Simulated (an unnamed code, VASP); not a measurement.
# Two plane-wave programs on ZrC3

```
Zr C
1.0
     0.00000    2.73686    2.73686
     2.73686    0.00000    2.73686
     2.73686    2.73686    0.00000
Zr C
1 3
Cartesian
  0.0000 0.0000 0.0000
  2.7369 2.7369 2.7369
  1.3684 1.3684 1.3684
  4.1053 4.1053 4.1053
```

Alike in both runs: functional PBE; k mesh 14 × 14 × 14; occupations gaussian, width 0.1 eV; no spin polarisation.

The unnamed code relaxed the structure, and its values are those at the end. VASP's run is a single point on that final structure, the one shown.

|  | VASP | unnamed code |
| --- | --- | --- |
| version | VASP 6.6.1 | unnamed code |
| potentials or method | VASP PAW PBE potentials, release 64 (Zr_sv, C), cutoff 600 eV | scalar-relativistic, plane waves, PAW |
| valence electrons in the cell | 24 | 24 |

The unnamed code gave:

* gap on the k mesh at the Fermi level (eV): none
* pressure (GPa): 0.0

Task: What did VASP give for the same quantities?

Result: gap on the k mesh at the Fermi level (eV): none; pressure (GPa): 0.1.

A gap of «none» marks a metal or a gap that the smearing closes.

Time and hardware:

|  | unnamed code | VASP |
| --- | --- | --- |
| wall time | 8.7 s | not given |
| run on | 1 thread | 1 core |
| processor | Intel Xeon 6975P-C (Granite Rapids) | Intel Xeon 8259CL |
| launch command | `dft run input.yaml --threads 1 --pin off --max-ram 2560MiB --backend cpu --events-out ev --progress --plain --runs-dir out` | `mpirun -np 1 vasp_std > vasp.out` |

Each run was timed once on a host shared with other jobs, which can slow it. The unnamed code's time covers its whole relaxation, of 4 steps. The unnamed code was a development build.
